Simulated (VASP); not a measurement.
# SnSe2 in VASP: single point with PBEsol+D4

Aim: the single point of SnSe2 with PBEsol+D4.

Program: VASP 6.6.1. These are calculated values, not measurements. Logs are shortened: lines on timing, memory, paths and dates and some standing lists are left out, and cuts for length are marked.

## 1. The cell of the first run

The cell holds a sheet with vacuum, 3 atoms: a = 3.777 Å, b = 3.777 Å, c = 30.160 Å, α = 90.00°, β = 90.00°, γ = 120.00°.

## 2. Single point, PBEsol+D4

Contents of INCAR:

```
  ALGO = Normal
  DIPOL = 0.5 0.5 0.285
  EDIFF = 1E-6
  ENCUT = 400
  GGA = PS
  GGA_COMPAT = False
  IDIPOL = 3
  ISIF = 2
  ISMEAR = 0
  IVDW = 13
  LASPH = True
  LCHARG = True
  LDIPOL = True
  LELF = True
  LREAL = False
  LVACPOTAV = True
  LVHAR = True
  LWAVE = False
  NBANDS = 20
  NELM = 120
  NELMDL = -8
  PREC = Accurate
  SIGMA = 0.03
```

Contents of KPOINTS:

```
k-points
0
Gamma
  12 12 1
```

Contents of POSCAR:

```
SnSe2
1.0
    3.7772749774      0.0000000000      0.0000000000
   -1.8886374887      3.2712160875      0.0000000000
    0.0000000000      0.0000000000     30.1599999976
Se Sn
2 1
Direct
    0.3333333333      0.6666666667      0.2320444159
    0.6666666667      0.3333333333      0.3375842314
    0.0000000000      0.0000000000      0.2848143236
```

Potentials or basis: VASP PAW PBE potentials, release 64 (Se, Sn_d).

Started as:

```bash
$ cat potpaw_PBE.64/Se/POTCAR potpaw_PBE.64/Sn_d/POTCAR > POTCAR
$ mpirun -np 1 vasp_std > vasp.out
```

OUTCAR:

```text
EDIFF = 1E-6
   ENCUT = 400
   GGA = PS
   ISIF = 2
   ISMEAR = 0
   IVDW = 13
   LASPH = True
   LREAL = False
   NELM = 120
   NELMDL = -8
   PREC = Accurate

 ion  position               nearest neighbor table
   1  0.333  0.667  0.232-   3 2.70   3 2.70   3 2.70
   2  0.667  0.333  0.338-   3 2.70   3 2.70   3 2.70
   3  0.000  0.000  0.285-   1 2.70   1 2.70   1 2.70   2 2.70   2 2.70   2 2.70

  LATTYP: Found a hexagonal cell.
 ALAT       =     3.7772749774
 C/A-ratio  =     7.9845921142

  Lattice vectors:

 A1 = (   3.7772749774,   0.0000000000,   0.0000000000)
 A2 = (  -1.8886374887,   3.2712160875,   0.0000000000)
 A3 = (   0.0000000000,   0.0000000000,  30.1599999976)

Analysis of symmetry for initial positions (statically):
=====================================================================
 Subroutine PRICEL returns:
 Original cell was already a primitive cell.

 Routine SETGRP: Setting up the symmetry group for a
 hexagonal supercell.

 Subroutine GETGRP returns: Found 12 space group operations
 (whereof  6 operations were pure point group operations)
 out of a pool of 24 trial point group operations.

The static configuration has the point symmetry C_3v.
 The point group associated with its full space group is D_3d.

Analysis of symmetry for dynamics (positions and initial velocities):
=====================================================================
 Subroutine PRICEL returns:
 Original cell was already a primitive cell.

 Routine SETGRP: Setting up the symmetry group for a
 hexagonal supercell.

 Subroutine GETGRP returns: Found 12 space group operations
 (whereof  6 operations were pure point group operations)
 out of a pool of 24 trial point group operations.

The dynamic configuration has the point symmetry C_3v.
 The point group associated with its full space group is D_3d.

 Subroutine INISYM returns: Found 12 space group operations
 (whereof  6 operations are pure point group operations),
 and found     1 'primitive' translations

----------------------------------------------------------------------------------------

                                     Primitive cell

  volume of cell :     372.6655

  direct lattice vectors                    reciprocal lattice vectors
     3.777274977  0.000000000  0.000000000     0.264741118  0.152848356  0.000000000
    -1.888637489  3.271216088  0.000000000     0.000000000  0.305696711  0.000000000
     0.000000000  0.000000000 30.159999998     0.000000000  0.000000000  0.033156499

  length of vectors
     3.777274977  3.777274977 30.159999998     0.305696711  0.305696711  0.033156499

  position of ions in fractional coordinates (direct lattice)
     0.333333333  0.666666667  0.232044416
     0.666666667  0.333333333  0.337584231
     0.000000000  0.000000000  0.284814324

  ion indices of the primitive-cell ions
   primitive index   ion index
                 1           1
                 2           2
                 3           3

----------------------------------------------------------------------------------------

 KPOINTS: k-points

Automatic generation of k-mesh.
 Grid dimensions read from file:
 generate k-points for:   12   12    1

 Generating k-lattice:

  Cartesian coordinates                     Fractional coordinates (reciprocal lattice)
     0.022061760  0.012737363  0.000000000     0.083333333  0.000000000  0.000000000
     0.000000000  0.025474726  0.000000000     0.000000000  0.083333333  0.000000000
     0.000000000  0.000000000  0.033156499     0.000000000  0.000000000  1.000000000

  Length of vectors
     0.025474726  0.025474726  0.033156499

  Shift w.r.t. Gamma in fractional coordinates (k-lattice)
     0.000000000  0.000000000  0.000000000

 Subroutine IBZKPT returns following result:
 ===========================================

 Found     19 irreducible k-points:

 Following reciprocal coordinates:
            Coordinates               Weight
  0.000000  0.000000  0.000000      1.000000
  0.083333  0.000000  0.000000      6.000000
  0.166667  0.000000  0.000000      6.000000
  0.250000  0.000000  0.000000      6.000000
  0.333333  0.000000  0.000000      6.000000
  0.416667 -0.000000  0.000000      6.000000
[... 11 lines left out ...]
  0.333333  0.250000  0.000000     12.000000
  0.333333  0.333333  0.000000      2.000000
   k-points           NKPTS =     19   k-points in BZ     NKDIM =     19   number of bands    NBANDS=     20
   number of dos      NEDOS =    301   number of ions     NIONS =      3
   total plane-waves  NPLWV = 156800
   dimension x,y,z NGX =    28 NGY =   28 NGZ =  200
   dimension x,y,z NGXF=    56 NGYF=   56 NGZF=  400
   ions per type =               2   1
   NGX,Y,Z   is equivalent  to a cutoff of  12.32, 12.32, 11.02 a.u.
   NGXF,Y,Z  is equivalent  to a cutoff of  24.65, 24.65, 22.05 a.u.
 SYSTEM =  unknown system
   PREC   = accura    normal or accurate (medium, high low for compatibility)
   ISTART =      0    job   : 0-new  1-cont  2-samecut
   ICHARG =      2    charge: 1-file 2-atom 10-const
   ISPIN  =      1    spin polarized calculation?
   LNONCOLLINEAR =      F non collinear calculations
   LSORBIT =      F    spin-orbit coupling
   LASPH  =      T    aspherical Exc in radial PAW
   ENCUT  =  400.0 eV  29.40 Ry    5.42 a.u.   6.16  6.16 49.18*2*pi/ulx,y,z
   NELM   =    120;   NELMIN=  2; NELMDL= -8     # of ELM steps
   EDIFF  = 0.1E-05   stopping-criterion for ELM
   LREAL  =      F    real-space projection
   EDIFFG = 0.1E-04   stopping-criterion for IOM
   NSW    =      0    number of steps for IOM
   IBRION =     -1    ionic relax: 0-MD 1-quasi-New 2-CG
   NFREE  =      0    steps in history (QN), initial steepest desc. (CG)
   ISIF   =      2    stress and relaxation
   ISYM   =      2    0-nonsym 1-usesym 2-fastsym
   POTIM  = 0.5000    time-step for ionic-motion
   TEBEG  =    0.0;   TEEND  =   0.0 temperature during run
   PSTRESS=    0.0 pullay stress
   NELECT =      26.0000    total number of electrons
   NUPDOWN=      -1.0000    fix difference up-down
   EMIN   =  10.00;   EMAX   =-10.00  energy-range for DOS
   EFERMI =   0.00;   METHOD = LEGACY
   ISMEAR =     0;   SIGMA  =   0.03  broadening in eV -4-tet -1-fermi 0-gaus
   EFERMI_NEDOS =   21; number of points for ismear=-14 and -15
   IALGO  =     38    algorithm
   IMIX   =      4    mixing-type and parameters
     AMIX     =   0.40;   BMIX     =  1.00
     AMIX_MAG =   1.60;   BMIX_MAG =  1.00
  volume/ion in A,a.u.               =     124.22       838.29
  Fermi-wavevector in a.u.,A,eV,Ry     =   0.673948  1.273577  6.179842  0.454206
  Thomas-Fermi vector in A             =   1.750520
   LORBIT       =      0    0 simple, 1 ext, 2 COOP (PROOUT), +10 PAW based schemes
   GGA     = PS    functional components
   LHFCALC =     F    Hartree Fock is set to
   AEXX    =    0.0000 exact exchange contribution
   IVDW    =    13    specifies the selected vdW correction
   LEPSILON=     F    determine dielectric tensor
   LRPA    =     F    only Hartree local field effects (RPA)
 non-spin polarized calculation
 Gauss-broadening in eV      SIGMA  =   0.03
  energy-cutoff  :      400.00
  volume of cell :      372.67
 maximum number of plane-waves:      6828
 NGX is ok and might be reduce to    28

 dipolmoment           0.000000      0.000000     -0.000011 electrons x Angstroem

 number of electron      25.9999994 magnetization

 dipolmoment           0.000000      0.000000      0.000007 electrons x Angstroem

 Free energy of the ion-electron system (eV)
  ---------------------------------------------------
  ext. energy  EPLUGINS =         0.00000000
  ---------------------------------------------------
  free energy    TOTEN  =       -12.92185623 eV

  energy without entropy =      -12.92185623  energy(sigma->0) =      -12.92185623

 E-fermi :  -3.7147     XC(G=0):  -2.3259

 val. band max:       -3.8685005405   @ k =   0.0833   0.0000   0.0000
 cond. band min:      -3.1408580563   @ k =   0.5000   0.0000   0.0000
 fundamental gap:      0.7276424842
 Fermi energy:        -3.7147281027

 k-point     1 :       0.0000    0.0000    0.0000
  band No.  band energies     occupation
      1     -24.9773      2.00000
      2     -24.9773      2.00000
      3     -24.9324      2.00000
      4     -24.9203      2.00000
      5     -24.9203      2.00000
      6     -17.6427      2.00000
[... 12 lines left out ...]
     19       1.7582      0.00000
     20       2.1399      0.00000

 k-point     2 :       0.0833    0.0000    0.0000
  band No.  band energies     occupation
      1     -24.9803      2.00000
      2     -24.9742      2.00000
      3     -24.9303      2.00000
      4     -24.9225      2.00000
      5     -24.9202      2.00000
      6     -17.5722      2.00000
[... 12 lines left out ...]
     19       1.9144      0.00000
     20       2.2542      0.00000

 k-point     3 :       0.1667    0.0000    0.0000
  band No.  band energies     occupation
      1     -24.9894      2.00000
      2     -24.9663      2.00000
      3     -24.9295      2.00000
      4     -24.9227      2.00000
      5     -24.9194      2.00000
      6     -17.3652      2.00000
[... 12 lines left out ...]
     19       2.3074      0.00000
     20       2.5758      0.00000

 k-point     4 :       0.2500    0.0000    0.0000
  band No.  band energies     occupation
      1     -25.0034      2.00000
      2     -24.9575      2.00000
      3     -24.9363      2.00000
      4     -24.9161      2.00000
      5     -24.9134      2.00000
      6     -17.0387      2.00000
[... 314 lines left out ...]
 k-point    18 :       0.3333    0.2500    0.0000
  band No.  band energies     occupation
      1     -25.0071      2.00000
      2     -24.9766      2.00000
      3     -24.9316      2.00000
      4     -24.9151      2.00000
      5     -24.8960      2.00000
      6     -15.8015      2.00000
[... 12 lines left out ...]
     19       4.6340      0.00000
     20       4.7540      0.00000

 k-point    19 :       0.3333    0.3333    0.0000
  band No.  band energies     occupation
      1     -24.9923      2.00000
      2     -24.9923      2.00000
      3     -24.9224      2.00000
      4     -24.9224      2.00000
      5     -24.8971      2.00000
      6     -15.6028      2.00000
[... 12 lines left out ...]
     19       4.8693      0.00000
     20       4.8694      0.00000

------------------------ aborting loop because EDIFF is reached ----------------------------------------

  DFT-D4 for vdW energy calculation

  Edisp (eV):   -0.44533

  FORCE on cell =-STRESS in cart. coord.  units (eV):
  Direction    XX          YY          ZZ          XY          YZ          ZX
  --------------------------------------------------------------------------------------
  -------------------------------------------------------------------------------------
  Total       0.03950     0.03950     0.04542     0.00000     0.00000     0.00000
  in kB       0.16981     0.16981     0.19525     0.00000     0.00000     0.00000
  external pressure =        0.18 kB  Pullay stress =        0.00 kB

 VOLUME and BASIS-vectors are now :
 -----------------------------------------------------------------------------
  energy-cutoff  :      400.00
  volume of cell :      372.67
      direct lattice vectors                 reciprocal lattice vectors
     3.777274977  0.000000000  0.000000000     0.264741118  0.152848356  0.000000000
    -1.888637489  3.271216088  0.000000000     0.000000000  0.305696711  0.000000000
     0.000000000  0.000000000 30.159999998     0.000000000  0.000000000  0.033156499

 POSITION                                       TOTAL-FORCE (eV/Angst)
 -----------------------------------------------------------------------------------
     -0.00000      2.18081      6.99846         0.000000     -0.000000     -0.021594
      1.88864      1.09041     10.18154        -0.000000      0.000000      0.021594
      0.00000      0.00000      8.59000        -0.000000      0.000000      0.000000
 -----------------------------------------------------------------------------------
    total drift:                               -0.000000      0.000000      0.000207

  FREE ENERGIE OF THE ION-ELECTRON SYSTEM (eV)
  ---------------------------------------------------
  free  energy   TOTEN  =       -13.3671870489 eV

  energy  without entropy=      -13.3671870489  energy(sigma->0) =      -13.36718705

 vacuum level on the upper side and lower side of the slab         2.063         2.063
```

It took 3.3 min on 1 thread of Intel Xeon 8481C, shared host; peak memory 0.41 GiB.

What came out:

* Free energy: -13.3672 eV
* Largest force: 0.022 eV/Å
* Band gap on the k mesh: 0.73 eV (least direct gap 1.10 eV)
* Dispersion energy per atom: -0.148 eV

Forces on the atoms (eV/Å):
```
Se   0.000  0.000 -0.022
Se   0.000  0.000  0.022
Sn   0.000  0.000  0.000
```

Caveat: semilocal functionals underestimate gaps, and a narrow one can read as zero; the PAW data sets were made with another functional, which shifts forces and pressure a little; spin-orbit coupling is left out, which moves the levels of the heavy elements.
